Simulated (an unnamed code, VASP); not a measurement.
**One calculation of Ag2O3, two programs**

```
Ag O
1.0
     4.98917    0.00000    0.00000
     0.00000    4.98917    0.00000
     0.00000    0.00000    4.98917
Ag O
4 6
Cartesian
  1.2473 1.2473 1.2473
  1.2473 3.7419 3.7419
  3.7419 3.7419 1.2473
  3.7419 1.2473 3.7419
  2.4946 0.0000 0.0000
  2.4946 0.0000 2.4946
  0.0000 2.4946 0.0000
  2.4946 2.4946 0.0000
  0.0000 2.4946 2.4946
  0.0000 0.0000 2.4946
```

Alike in both runs: functional r2SCAN; k mesh 7 × 7 × 7; occupations fermi-dirac, width 0.1 eV; no spin polarisation.

The unnamed code relaxed the structure, and its values are those at the end. VASP's run is a single point on that final structure, the one shown.

```csv
,VASP,unnamed code
version,VASP 6.6.1,unnamed code
potentials or method,"VASP PAW PBE potentials, release 64 (Ag, O)",PAW plane waves
plane-wave cutoff (eV),520,500
valence electrons in the cell,80,112
```

```tsv
	VASP	unnamed code	unnamed code less VASP
pressure (GPa)	3.3	3.2	-0.10
```

VASP's potentials were made for PBE, not for r2SCAN. The functional is the same, so the differences come from potentials, cutoffs and numerics. VASP's potentials hold 80 valence electrons a cell and the unnamed code's 112, so a difference there can come from the potentials and not from the codes. The unnamed code's warnings: stress scf threshold loose.

Time and hardware:

|  | unnamed code | VASP |
| --- | --- | --- |
| wall time | 24 s | not given |
| run on | 4 threads | 1 core |
| processor | Intel Xeon Platinum 8259CL (Skylake/Cascade Lake) | Intel Xeon 8259CL |
| launch command | `dft run input.yaml --threads 4 --pin off --max-ram 10240MiB --backend cpu --events-out ev --progress --plain --runs-dir out` | `mpirun -np 1 vasp_std > vasp.out` |

Each time is that of a single run on a host shared with other jobs, which can slow it. The unnamed code's time covers its whole relaxation. The unnamed code was a development build. These times show the scale of the cost.
